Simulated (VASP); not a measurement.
Here is a VASP 6.6.1 calculation.

The input INCAR:

```
  PREC = Accurate
  ENCUT = 520
  EDIFF = 1E-6
  ISMEAR = 0
  SIGMA = 0.005
  LREAL = F
  LASPH = T
  NELM = 120
  ALGO = Normal
  ISIF = 2
  LWAVE = F
  LCHARG = F
  GGA = RE
  IVDW = 12
  NBANDS = 16
  GGA_COMPAT = F
  NELMDL = -8
```

File KPOINTS:

```
Automatic mesh
0
Gamma
  1 1 1
```

Contents of POSCAR:

```
H4CS
1.0
   13.5797842126      0.0000000000      0.0000000000
    0.0000000000     14.0797842126      0.0000000000
    0.0000000000      0.0000000000     14.5797842126
S C H
1 1 4
Direct
    0.5458785100      0.4785744400      0.5827843300
    0.4934017100      0.5314308300      0.4797431200
    0.5247832100      0.3872909100      0.5617619100
    0.5313557400      0.5067348200      0.4179066000
    0.5045656500      0.6082371900      0.4863961900
    0.4142871500      0.5172979400      0.4746820200
```

Potentials or basis: VASP PAW PBE potentials, release 64 (S, C, H).

The run is started by

```console
$ cat potpaw_PBE.64/S/POTCAR potpaw_PBE.64/C/POTCAR potpaw_PBE.64/H/POTCAR > POTCAR
$ mpirun -np 1 vasp_gam > vasp.out
```

**Question.** What does it give for the largest force?

**Answer.** 0.099 eV/Å.

**Question.** Estimate the gap between the frontier levels.

**Answer.** 4.62 eV.

**Question.** Estimate the dispersion energy per atom.

**Answer.** -0.037 eV.

Forces on the atoms (eV/Å):
```
S    0.009 -0.092  0.037
C    0.001  0.018 -0.005
H    0.015  0.062  0.017
H    0.018 -0.014 -0.040
H    0.002  0.033 -0.002
H   -0.045 -0.008 -0.007
```

Caveat: the PAW data sets were made with another functional, which shifts forces and pressure a little.

The revPBE+D3(BJ) single point behind this (6 atoms in its input) took 7.6 min on one MPI rank of Intel Xeon (Emerald Rapids). The host was shared with other jobs, which can slow a run.
